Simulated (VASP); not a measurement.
Input of a VASP 6.6.1 run:

INCAR

```
  ALGO = Normal
  EDIFF = 1E-6
  ENCUT = 840
  GGA = PS
  GGA_COMPAT = F
  ISIF = 2
  ISMEAR = 0
  LASPH = T
  LCHARG = T
  LELF = T
  LREAL = F
  LVHAR = T
  LWAVE = F
  NBANDS = 15
  NELM = 120
  PREC = Accurate
  SIGMA = 0.1
```

File KPOINTS:

```
k-points
0
Gamma
  6 6 6
```

Contents of POSCAR:

```
MgB2
1.0
    3.0627620600      0.0000000000      0.0000000000
   -1.5313810300      2.6524297500      0.0000000000
    0.0000000000      0.0000000000      3.5208704800
Mg B
1 2
Direct
    0.0000000000      0.0000000000      0.0000000000
    0.6666666700      0.3333333300      0.5000000000
    0.3333333300      0.6666666700      0.5000000000
```

Potentials or basis: VASP PAW PBE potentials, release 64 (Mg_sv, B).

The run is started by

```bash
$ cat potpaw_PBE.64/Mg_sv/POTCAR potpaw_PBE.64/B/POTCAR > POTCAR
$ mpirun -np 1 vasp_std > vasp.out
```

Task: What does it give for the band gap on the k mesh?

Result: Zero (bands 8 and 9 overlap by 3.83 eV).

Task: Estimate the pressure.

Result: -0.3 GPa.

Stress tensor (GPa, compression positive):
```
 1.34  0.00  0.00
 0.00  1.34  0.00
 0.00  0.00 -3.68
```

Caveat: the k points lie up to 0.39 Å⁻¹ apart, too coarse for converged energies and pressures of a metal; the PAW data sets were made with another functional, which shifts forces and pressure a little.

Timing: the PBEsol single point behind this (3 atoms in its input) took 28 s (wall time) on one MPI rank of AMD EPYC 7R43 (Zen 3). The host was shared, so the time is rough.
